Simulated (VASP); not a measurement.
Runs of VASP 6.6.1 on ZrTiN2. The structure is that of space group P4/mmm (No. 123), or close to it. The cells are those of the table. 

```csv
task,cell,gap on the mesh (eV),pressure (GPa)
relaxation of cell and atoms,"relaxed to 4 GPa from a = 3.159, b = 3.159, c = 4.460 Å, 4 atoms",none,4.0
relaxation of cell and atoms,"relaxed to 2 GPa from a = 3.159, b = 3.159, c = 4.460 Å, 4 atoms",none,2.0
single point,"a = 3.108, b = 3.108, c = 4.362 Å, 4 atoms",none,4.4
single point,"a = 3.101, b = 3.101, c = 4.353 Å, 4 atoms",none,(a)
relaxation of cell and atoms,"relaxed to 6 GPa from a = 3.159, b = 3.159, c = 4.460 Å, 4 atoms",none,6.0
```

Alike in all rows: level PBEsol; potentials or basis VASP PAW PBE potentials, release 64 (Zr_sv, Ti_sv, N); no spin polarisation; k mesh 7 × 7 × 5; cutoff (eV) 600; smearing methfessel-paxton 0.1 eV.

Task: Estimate the missing entries.

Result: (a) 6.4.

Caveats: the PAW data sets were made with another functional, which shifts forces and pressure a little; the cell is relaxed towards a set pressure, so the run minimises the enthalpy, not the energy (at least some runs); the cell stands under pressure (at least some runs).

A k mesh can miss the band edges, and the runs leave out spin-orbit coupling on Zr.

A gap of «none» marks levels without a gap at the run's occupations.

Wall times with 4 atoms in the input: PBEsol single point (2 runs), 48 to 83 s each; PBEsol cell relaxation (3 runs), 2.6 to 7 min each. They ran on one MPI rank of Intel Xeon (Emerald Rapids) or Intel Xeon 8481C. Launch command: `mpirun -np 1 vasp_std > vasp.out`. This isn't a like-for-like benchmark. The hosts were shared, so the times are rough.
